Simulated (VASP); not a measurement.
The system is SnPt3.

```
Sn Pt
1.0
     4.06060    0.00000    0.00000
     0.00000    4.06060    0.00000
     0.00000    0.00000    4.06060
Sn Pt
1 3
Cartesian
  0.0000 0.0000 0.0000
  0.0000 2.0303 2.0303
  2.0303 0.0000 2.0303
  2.0303 2.0303 0.0000
```

- Program: VASP 6.6.1
- Task: relaxation of cell and atoms
- Functional: LDA
- Potentials or basis: VASP PAW LDA potentials, release 64 (Sn_d, Pt_sv_GW)
- Cutoff: 570 eV
- k mesh: 10 × 10 × 10
- Occupations: gaussian, width 0.1 eV
- Spin: no spin polarisation

At the start: pressure -12.9 GPa; volume 16.74 Å³/atom.

Problem. Where does the relaxation end?

Solution. Over 7 steps the energy falls by 41.8 meV/atom and the volume is 15.76 Å³/atom (-5.8 %); space group Pm-3m (No. 221, to 0.1 Å) before and after.

Step by step:
| step | energy change (eV) | largest force (eV/Å) | pressure (GPa) | volume (Å³) |
| --- | --- | --- | --- | --- |
| 1 | 0.0000 | 0.0000 | -12.89 | 66.95 |
| 2 | 0.9741 | 0.0000 | 50.85 | 54.74 |
| 3 | -0.1668 | 0.0000 | -0.76 | 63.23 |
| 4 | -0.1672 | 0.0000 | -0.17 | 63.08 |
| 5 | -0.1672 | 0.0000 | 0.14 | 63.01 |
| 6 | -0.1671 | 0.0000 | -0.27 | 63.12 |
| 7 | -0.1672 | 0.0000 | -0.01 | 63.04 |

Final structure:
```
CELL_PARAMETERS angstrom
3.97998 0.00000 0.00000
0.00000 3.97998 0.00000
0.00000 0.00000 3.97998
ATOMIC_POSITIONS crystal
Sn 0.00000 0.00000 0.00000
Pt 0.00000 0.50000 0.50000
Pt 0.50000 0.00000 0.50000
Pt 0.50000 0.50000 0.00000
```

Run time: the LDA cell relaxation behind this (4 atoms in its input) took 7.6 min on one MPI rank of AMD EPYC 9R45 (Zen 5). The command was `mpirun -np 1 vasp_std > vasp.out`. The host was shared with other jobs.
